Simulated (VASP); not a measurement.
Wanted: the native input for a VASP 6.6.1 run.

* Task: electric field gradients
* Functional: PBE
* Potentials or basis: VASP PAW PBE potentials, release 64 (Br)
* Cutoff: 520 eV
* k mesh: 20 × 20 × 20
* Occupations: fermi-dirac, width 0.05 eV
* Spin: no spin polarisation
* Dipole correction: no
* Further INCAR settings: ALGO = Normal; EDIFF = 1e-08; NBANDS = 10

The structure of Br lies in POSCAR:

```
Br
1.0
   -1.8830685219      1.8830685219      1.8830685219
    1.8830685219     -1.8830685219      1.8830685219
    1.8830685219      1.8830685219     -1.8830685219
Br
1
Direct
    0.0000000000      0.0000000000      0.0000000000
```

These files were run (other wordings do the same):

INCAR

```
ALGO = Normal ; EDIFF = 1E-8
ENCUT = 520 ; GGA = PE
ISIF = 2 ; ISMEAR = -1
LASPH = T ; LCHARG = F
LEFG = T ; LREAL = F
LWAVE = F ; NBANDS = 10
NELM = 100 ; PREC = Accurate
SIGMA = 0.05
```

KPOINTS

```
k-points
0
Gamma
  20 20 20
```

Potentials or basis: VASP PAW PBE potentials, release 64 (Br).

Launch:

```bash
$ cat potpaw_PBE.64/Br/POTCAR > POTCAR
$ mpirun -np 1 vasp_std > vasp.out
```

Results of the run:

```
Pressure : 0.0 GPa
```

Caveat: without QUAD_EFG the Cq values of the log hold for a quadrupole moment of 1 mb, not for the nuclei; an odd number of electrons without spin polarisation forces a metal; a magnetic or distorted state may lie lower.

It took 18 s on 1 thread of Intel(R) Xeon(R) Platinum 8488C (Sapphire Rapids) (shared host), peak memory 0.18 GiB.
